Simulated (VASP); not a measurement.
# HfB2 (P6/mmm) in VASP: a series of runs

HfB2 is run at these levels: PBE+D3(BJ); tasks: single point, relaxation of cell and atoms.

All numbers are computed with VASP 6.6.1; they aren't measurements. Logs are shortened: lines on timing, memory, paths and dates and some standing lists are left out, and cuts for length are marked.

### 1 The cell of the first run

It takes space group P6/mmm (No. 191, hexagonal). The conventional cell has a = 3.123 Å, b = 3.123 Å, c = 3.454 Å, α = 90.00°, β = 90.00°, γ = 120.00°. Within 3.3 Å of Hf (site symmetry 6/mmm) lie 12 B at 2.50 Å and 6 Hf at 3.12 Å. B (site symmetry -6m2) has 3 B at 1.80 Å within 2.4 Å.

### 2 Single point, PBE+D3(BJ)

Input file INCAR:

```
PREC     = Accurate       # precision mode
ENCUT    = 520            # plane-wave cutoff, eV
EDIFF    = 1E-6           # SCF threshold, eV
ISMEAR   = 0              # smearing method
SIGMA    = 0.1            # smearing width, eV
LREAL    = False          # projectors in reciprocal space
LASPH    = True           # aspherical terms in the spheres
NELM     = 100            # most SCF steps
ALGO     = Normal         # electronic algorithm
ISIF     = 2              # what is computed and relaxed
LWAVE    = False          # write WAVECAR
LCHARG   = False          # write CHGCAR
GGA      = PE             # functional
IVDW     = 12             # dispersion correction
NBANDS   = 15             # bands
```

Input file KPOINTS:

```
Automatic mesh
0
Gamma
  18 18 14
```

Input file POSCAR:

```
HfB2
1.0
    3.1226747478     -0.0000000029      0.0000000000
   -1.5613373714      2.7043156608      0.0000000000
    0.0000000000      0.0000000000      3.4541582590
Hf B
1 2
Direct
    0.0000000000      0.0000000000      0.0000000000
    0.3333333333      0.6666666667      0.5000000000
    0.6666666667      0.3333333333      0.5000000000
```

Potentials or basis: VASP PAW PBE potentials, release 64 (Hf_pv, B).

The run is started by

```bash
$ cat potpaw_PBE.64/Hf_pv/POTCAR potpaw_PBE.64/B/POTCAR > POTCAR
$ mpirun -np 1 vasp_std > vasp.out
```

OUTCAR:

```text
PREC = Accurate
   ENCUT = 520
   EDIFF = 1E-6
   ISMEAR = 0
   LREAL = False
   LASPH = True
   NELM = 100
   ISIF = 2
   GGA = PE
   IVDW = 12
 IVDW          = 12

 ion  position               nearest neighbor table
   1  0.000  0.000  0.000-   2 2.50   3 2.50   2 2.50   3 2.50   3 2.50   3 2.50   2 2.50   2 2.50
                             3 2.50   3 2.50   2 2.50   2 2.50
   2  0.333  0.667  0.500-   3 1.80   3 1.80   3 1.80   1 2.50   1 2.50   1 2.50   1 2.50   1 2.50
                             1 2.50
   3  0.667  0.333  0.500-   2 1.80   2 1.80   2 1.80   1 2.50   1 2.50   1 2.50   1 2.50   1 2.50
                             1 2.50

  LATTYP: Found a hexagonal cell.
 ALAT       =     3.1226747478
 C/A-ratio  =     1.1061537105

  Lattice vectors:

 A1 = (   3.1226747478,  -0.0000000029,   0.0000000000)
 A2 = (  -1.5613373714,   2.7043156608,   0.0000000000)
 A3 = (   0.0000000000,   0.0000000000,   3.4541582590)

Analysis of symmetry for initial positions (statically):
=====================================================================
 Subroutine PRICEL returns:
 Original cell was already a primitive cell.

 Routine SETGRP: Setting up the symmetry group for a
 hexagonal supercell.

 Subroutine GETGRP returns: Found 24 space group operations
 (whereof 24 operations were pure point group operations)
 out of a pool of 24 trial point group operations.

The static configuration has the point symmetry D_6h.

Analysis of symmetry for dynamics (positions and initial velocities):
=====================================================================
 Subroutine PRICEL returns:
 Original cell was already a primitive cell.

 Routine SETGRP: Setting up the symmetry group for a
 hexagonal supercell.

 Subroutine GETGRP returns: Found 24 space group operations
 (whereof 24 operations were pure point group operations)
 out of a pool of 24 trial point group operations.

The dynamic configuration has the point symmetry D_6h.

 Subroutine INISYM returns: Found 24 space group operations
 (whereof 24 operations are pure point group operations),
 and found     1 'primitive' translations

----------------------------------------------------------------------------------------

                                     Primitive cell

  volume of cell :      29.1693

  direct lattice vectors                    reciprocal lattice vectors
     3.122674748 -0.000000003  0.000000000     0.320238283  0.184889659  0.000000000
    -1.561337371  2.704315661  0.000000000     0.000000000  0.369779318  0.000000000
     0.000000000  0.000000000  3.454158259     0.000000000  0.000000000  0.289506133

  length of vectors
     3.122674748  3.122674748  3.454158259     0.369779318  0.369779318  0.289506133

  position of ions in fractional coordinates (direct lattice)
     0.000000000  0.000000000  0.000000000
     0.333333333  0.666666667  0.500000000
     0.666666667  0.333333333  0.500000000

  ion indices of the primitive-cell ions
   primitive index   ion index
                 1           1
                 2           2
                 3           3

----------------------------------------------------------------------------------------

 KPOINTS: Automatic mesh

Automatic generation of k-mesh.
 Grid dimensions read from file:
 generate k-points for:   18   18   14

 Generating k-lattice:

  Cartesian coordinates                     Fractional coordinates (reciprocal lattice)
     0.017791016  0.010271648  0.000000000     0.055555556 -0.000000000  0.000000000
     0.000000000  0.020543295  0.000000000     0.000000000  0.055555556  0.000000000
     0.000000000  0.000000000  0.020679009     0.000000000  0.000000000  0.071428571

  Length of vectors
     0.020543295  0.020543295  0.020679009

  Shift w.r.t. Gamma in fractional coordinates (k-lattice)
     0.000000000  0.000000000  0.000000000

 Subroutine IBZKPT returns following result:
 ===========================================

 Found    296 irreducible k-points:

 Following reciprocal coordinates:
            Coordinates               Weight
  0.000000  0.000000  0.000000      1.000000
  0.055556 -0.000000  0.000000      6.000000
  0.111111 -0.000000  0.000000      6.000000
  0.166667 -0.000000  0.000000      6.000000
  0.222222 -0.000000  0.000000      6.000000
  0.277778 -0.000000  0.000000      6.000000
[... 16 lines left out ...]
  0.333333  0.111111  0.000000     12.000000
  0.388889  0.111111  0.000000     12.000000
 [... further k-points ...]
   k-points           NKPTS =    296   k-points in BZ     NKDIM =    296   number of bands    NBANDS=     15
   number of dos      NEDOS =    301   number of ions     NIONS =      3
   total plane-waves  NPLWV =  16128
   dimension x,y,z NGX =    24 NGY =   24 NGZ =   28
   dimension x,y,z NGXF=    48 NGYF=   48 NGZF=   56
   ions per type =               1   2
   NGX,Y,Z   is equivalent  to a cutoff of  12.78, 12.78, 13.48 a.u.
   NGXF,Y,Z  is equivalent  to a cutoff of  25.55, 25.55, 26.95 a.u.
 SYSTEM =  unknown system
   PREC   = accura    normal or accurate (medium, high low for compatibility)
   ISTART =      0    job   : 0-new  1-cont  2-samecut
   ICHARG =      2    charge: 1-file 2-atom 10-const
   ISPIN  =      1    spin polarized calculation?
   LNONCOLLINEAR =      F non collinear calculations
   LSORBIT =      F    spin-orbit coupling
   LASPH  =      T    aspherical Exc in radial PAW
   ENCUT  =  520.0 eV  38.22 Ry    6.18 a.u.   5.81  5.81  6.42*2*pi/ulx,y,z
   NELM   =    100;   NELMIN=  2; NELMDL= -5     # of ELM steps
   EDIFF  = 0.1E-05   stopping-criterion for ELM
   LREAL  =      F    real-space projection
   EDIFFG = 0.1E-04   stopping-criterion for IOM
   NSW    =      0    number of steps for IOM
   IBRION =     -1    ionic relax: 0-MD 1-quasi-New 2-CG
   NFREE  =      0    steps in history (QN), initial steepest desc. (CG)
   ISIF   =      2    stress and relaxation
   ISYM   =      2    0-nonsym 1-usesym 2-fastsym
   POTIM  = 0.5000    time-step for ionic-motion
   TEBEG  =    0.0;   TEEND  =   0.0 temperature during run
   PSTRESS=    0.0 pullay stress
   NELECT =      16.0000    total number of electrons
   NUPDOWN=      -1.0000    fix difference up-down
   EMIN   =  10.00;   EMAX   =-10.00  energy-range for DOS
   EFERMI =   0.00;   METHOD = LEGACY
   ISMEAR =     0;   SIGMA  =   0.10  broadening in eV -4-tet -1-fermi 0-gaus
   EFERMI_NEDOS =   21; number of points for ismear=-14 and -15
   IALGO  =     38    algorithm
   IMIX   =      4    mixing-type and parameters
     AMIX     =   0.40;   BMIX     =  1.00
     AMIX_MAG =   1.60;   BMIX_MAG =  1.00
  volume/ion in A,a.u.               =       9.72        65.61
  Fermi-wavevector in a.u.,A,eV,Ry     =   1.340107  2.532434 24.434511  1.795886
  Thomas-Fermi vector in A             =   2.468446
   LORBIT       =      0    0 simple, 1 ext, 2 COOP (PROOUT), +10 PAW based schemes
   GGA     = PE    functional components
   LHFCALC =     F    Hartree Fock is set to
   AEXX    =    0.0000 exact exchange contribution
   IVDW    =    12    specifies the selected vdW correction
   LEPSILON=     F    determine dielectric tensor
   LRPA    =     F    only Hartree local field effects (RPA)
 non-spin polarized calculation
 Gauss-broadening in eV      SIGMA  =   0.10
  energy-cutoff  :      520.00
  volume of cell :       29.17
 maximum number of plane-waves:       800
 NGX is ok and might be reduce to    24

 number of electron      15.9999999 magnetization

 Free energy of the ion-electron system (eV)
  ---------------------------------------------------
  ext. energy  EPLUGINS =         0.00000000
  ---------------------------------------------------
  free energy    TOTEN  =       -26.38833996 eV

  energy without entropy =      -26.38664606  energy(sigma->0) =      -26.38749301

 E-fermi :   7.9170     XC(G=0): -12.6843

 val. band max:        7.9063847218   @ k =   0.2222   0.1667   0.1429
 cond. band min:       7.9319470497   @ k =   0.1667   0.1667   0.2143
 fundamental gap:      0.0255623278
 Fermi energy:         7.9170060929

 k-point     1 :       0.0000    0.0000    0.0000
  band No.  band energies     occupation
      1     -22.7534      2.00000
      2     -22.2336      2.00000
      3     -22.2336      2.00000
      4      -6.0426      2.00000
      5       4.7778      2.00000
      6       4.8664      2.00000
      7       4.8664      2.00000
      8       5.0578      2.00000
      9      11.9375      0.00000
     10      11.9375      0.00000
     11      12.5976      0.00000
     12      12.5976      0.00000
     13      12.8726      0.00000
     14      12.8726      0.00000
     15      12.9191      0.00000

 k-point     2 :       0.0556   -0.0000    0.0000
  band No.  band energies     occupation
      1     -22.7492      2.00000
      2     -22.2598      2.00000
      3     -22.2393      2.00000
      4      -5.9742      2.00000
      5       4.6692      2.00000
      6       4.8478      2.00000
      7       4.8643      2.00000
      8       4.9951      2.00000
      9      11.8722      0.00000
     10      11.8883      0.00000
     11      12.0313      0.00000
     12      12.1023      0.00000
     13      13.1441      0.00000
     14      13.4741      0.00000
     15      13.5644      0.00000
[... 365 lines left out ...]
      3     -22.4552      2.00000
      4      -3.0439      2.00000
      5       0.1612      2.00000
      6       3.2051      2.00000
      7       3.8770      2.00000
      8       6.3325      2.00000
      9       8.5414      0.00000
     10      10.6348      0.00000
     11      12.9044      0.00000
     12      13.8922      0.00000
     13      14.4926      0.00000
     14      17.5995      0.00000
     15      17.6507      0.00000

 k-point    24 :       0.3889    0.1111    0.0000
  band No.  band energies     occupation
      1     -22.9906      2.00000
      2     -22.6110      2.00000
      3     -22.4759      2.00000
      4      -2.3436      2.00000
      5      -0.6302      2.00000
      6       3.0527      2.00000
      7       3.8256      2.00000
      8       6.2518      2.00000
      9       8.2464      0.00000
     10      11.5049      0.00000
     11      12.7967      0.00000
     12      13.6737      0.00000
     13      15.1462      0.00000
     14      16.7873      0.00000
     15      18.5588      0.00000

 [... further k-points ...]

------------------------ aborting loop because EDIFF is reached ----------------------------------------

 Edisp (eV)   -1.10585

 E8    (eV) :    -0.4978

  FORCE on cell =-STRESS in cart. coord.  units (eV):
  Direction    XX          YY          ZZ          XY          YZ          ZX
  --------------------------------------------------------------------------------------
  -------------------------------------------------------------------------------------
  Total      -0.08340    -0.08340    -0.01840     0.00000    -0.00000     0.00000
  in kB      -4.58074    -4.58074    -1.01041     0.00000    -0.00000     0.00000
  external pressure =       -3.39 kB  Pullay stress =        0.00 kB

 VOLUME and BASIS-vectors are now :
 -----------------------------------------------------------------------------
  energy-cutoff  :      520.00
  volume of cell :       29.17
      direct lattice vectors                 reciprocal lattice vectors
     3.122674748 -0.000000003  0.000000000     0.320238283  0.184889659  0.000000000
    -1.561337371  2.704315661  0.000000000     0.000000000  0.369779318  0.000000000
     0.000000000  0.000000000  3.454158259     0.000000000  0.000000000  0.289506133

 POSITION                                       TOTAL-FORCE (eV/Angst)
 -----------------------------------------------------------------------------------
      0.00000      0.00000      0.00000         0.000000     -0.000000      0.000000
      0.00000      1.80288      1.72708        -0.000000      0.000000      0.000000
      1.56134      0.90144      1.72708         0.000000     -0.000000     -0.000000
 -----------------------------------------------------------------------------------
    total drift:                               -0.000000      0.000000      0.000000

  FREE ENERGIE OF THE ION-ELECTRON SYSTEM (eV)
  ---------------------------------------------------
  free  energy   TOTEN  =       -27.4941918338 eV

  energy  without entropy=      -27.4924979300  energy(sigma->0) =      -27.49334488
```

Wall time 58 s (1 thread of Intel Xeon 6975P-C (Granite Rapids), shared host); peak memory 0.26 GiB.

What came out:

- Free energy: -27.4942 eV
- Pressure: -0.3 GPa
- Band gap on the k mesh: zero (bands 8 and 9 overlap by 1.25 eV)
- Dispersion energy per atom: -0.369 eV

Stress tensor (GPa, compression positive):
```
-0.46  0.00  0.00
 0.00 -0.46  0.00
 0.00  0.00 -0.10
```

Caveat: spin-orbit coupling is left out, which moves the levels of the heavy elements.

### 3 Relaxation of cell and atoms, PBE+D3(BJ)

This run uses another cell than the first one, of 9.86 Å³/atom.

Input file INCAR:

```
SYSTEM = HfB2
PREC = Accurate ; ENCUT = 600
EDIFF = 1E-6 ; ISMEAR = 0
SIGMA = 0.1 ; LREAL = .False.
LASPH = .True. ; NELM = 100
ALGO = Normal ; ISIF = 3
LWAVE = .False. ; LCHARG = .False.
GGA = PE ; IVDW = 12
IBRION = 2 ; NSW = 100
EDIFFG = -0.01
```

Input file KPOINTS:

```
regular mesh
0
Gamma
  18 18 14
  0 0 0
```

Input file POSCAR:

```
HfB2
1.0
    3.1326789900      0.0000000000      0.0000000000
   -1.5663394900      2.7129795600      0.0000000000
    0.0000000000      0.0000000000      3.4792139500
Hf B
1 2
Direct
    0.0000000000      0.0000000000      0.0000000000
    0.3333333400      0.6666666900      0.5000000000
    0.6666666900      0.3333333400      0.5000000000
```

Potentials or basis: VASP PAW PBE potentials, release 64 (Hf_pv, B).

The run is started by

```bash
$ cat potpaw_PBE.64/Hf_pv/POTCAR potpaw_PBE.64/B/POTCAR > POTCAR
$ mpirun -np 1 vasp_std > vasp.out
```

Wall time 2.6 min (1 thread of Intel Xeon 6975P-C (Granite Rapids), shared host); peak memory 0.3 GiB.

The run converged. Its results:

```
Free energy                           : -27.4966 eV
Relaxed volume                        : 9.71 Å³/atom
Relaxed cell                          : a = 3.120 Å, b = 3.120 Å, c = 3.455 Å, α = 90.00°, β = 90.00°, γ = 120.00°
Space group after relaxing (to 0.1 Å) : P6/mmm (No. 191)
Energy gained by relaxing             : 1.8 meV/atom
Ionic steps                           : 4
Pressure after relaxing               : 0.0 GPa
Band gap on the k mesh                : zero (bands 8 and 9 overlap by 1.26 eV)
Dispersion energy per atom            : -0.369 eV
```

The path:
```csv
step,energy change (eV),largest force (eV/Å),pressure (GPa),volume (Å³)
1,0.0000,0.0000,-3.78,29.57
2,0.0034,0.0000,5.22,28.59
3,-0.0053,0.0000,0.03,29.13
4,-0.0054,0.0000,0.00,29.13
```

Final structure:
```xyz
3
Lattice="3.1204 0.0000 0.0000 -1.5602 2.7024 0.0000 0.0000 0.0000 3.4547" Properties=species:S:1:pos:R:3 pbc="T T T"
Hf    3.1204    0.0000    3.4547
B     0.0000    1.8016    1.7274
B     1.5602    0.9008    1.7274
```

Levels at points of the mesh, in eV from the Fermi level:
| k point | band 5 | band 6 | band 7 | band 8 | band 9 | band 10 | band 11 | band 12 |
| --- | --- | --- | --- | --- | --- | --- | --- | --- |
| (0.00, 0.00, 0.00) | -3.15 | -3.05 | -3.05 | -2.87 | 4.03 | 4.03 | 4.68 | 4.68 |
| (0.50, 0.00, 0.00) | -9.17 | -4.29 | -3.56 | -3.02 | 2.05 | 2.69 | 5.63 | 5.76 |
| (0.00, 0.00, 0.50) | -8.54 | -1.31 | -1.31 | 0.21 | 0.21 | 0.92 | 0.92 | 2.21 |
| (0.50, 0.00, 0.50) | -7.64 | -5.15 | -4.88 | -2.74 | 4.01 | 4.19 | 6.31 | 7.31 |

Caveat: spin-orbit coupling is left out, which moves the levels of the heavy elements.

### 4 Single point, PBE+D3(BJ)

This run uses another cell than the first one, of 9.86 Å³/atom.

Input file INCAR:

```
SYSTEM = HfB2
ALGO = Normal
EDIFF = 1E-6
ENCUT = 520
GGA = PE
ISIF = 2
ISMEAR = 0
IVDW = 12
LASPH = .True.
LCHARG = .True.
LELF = .True.
LREAL = .False.
LVHAR = .True.
LWAVE = .False.
NBANDS = 15
NELM = 100
PREC = Accurate
SIGMA = 0.1
```

Input file KPOINTS:

```
k-points
0
Gamma
  6 6 6
  0 0 0
```

POSCAR is that of step 3.

The run is started by

```bash
$ cat potpaw_PBE.64/Hf_pv/POTCAR potpaw_PBE.64/B/POTCAR > POTCAR
$ mpirun -np 1 vasp_std > vasp.out
```

Run time: 6.5 s. Hardware: 1 thread of Intel Xeon 6975P-C (Granite Rapids), shared host; peak memory 0.16 GiB.

Results (log left out):

| Property | Result |
| --- | --- |
| Free energy | -27.4337 eV |
| Pressure | -3.5 GPa |
| Band gap on the k mesh | zero (bands 8 and 9 overlap by 1.17 eV) |
| Dispersion energy per atom | -0.364 eV |

Stress tensor (GPa, compression positive):
```
-2.59  0.00  0.00
 0.00 -2.59  0.00
 0.00  0.00 -5.39
```

Levels at points of the mesh, in eV from the Fermi level:
```tsv
k point	band 6	band 7	band 8	band 9	band 10	band 11
(0.00, 0.00, 0.00)	-2.49	-2.49	-2.40	4.45	4.45	5.08
(0.50, 0.00, 0.00)	-3.76	-3.04	-2.47	2.51	3.14	6.01
(0.00, 0.00, 0.50)	-0.80	-0.80	0.74	0.74	1.43	1.43
(0.50, 0.00, 0.50)	-4.58	-4.31	-2.26	4.43	4.55	6.73
```

Caveat: the k points lie up to 0.39 Å⁻¹ apart, too coarse for converged energies and pressures of a metal; spin-orbit coupling is left out, which moves the levels of the heavy elements.

### 5 The runs side by side

```csv
task,cell,k mesh,cutoff (eV),gap on the mesh (eV),pressure (GPa)
single point,"a = 3.123, b = 3.123, c = 3.454 Å, angles 90.0, 90.0, 120.0°, 3 atoms",18 × 18 × 14,520,none,-0.3
relaxation of cell and atoms,"relaxed from a = 3.133, b = 3.133, c = 3.479 Å, angles 90.0, 90.0, 120.0°, 3 atoms",18 × 18 × 14,600,none,0.0
single point,"a = 3.133, b = 3.133, c = 3.479 Å, angles 90.0, 90.0, 120.0°, 3 atoms",6 × 6 × 6,520,none,-3.5
```

Alike in all rows: level PBE+D3(BJ); potentials or basis VASP PAW PBE potentials, release 64 (Hf_pv, B); no spin polarisation; smearing gaussian 0.1 eV.

Caveats: some runs use coarse meshes; spin-orbit coupling is left out, which moves the levels of the heavy elements.

Total energies depend on the potentials used, so only differences within one code and one set of settings carry meaning.

The gap in the log of VASP goes by the Fermi energy; the results here count the filled bands.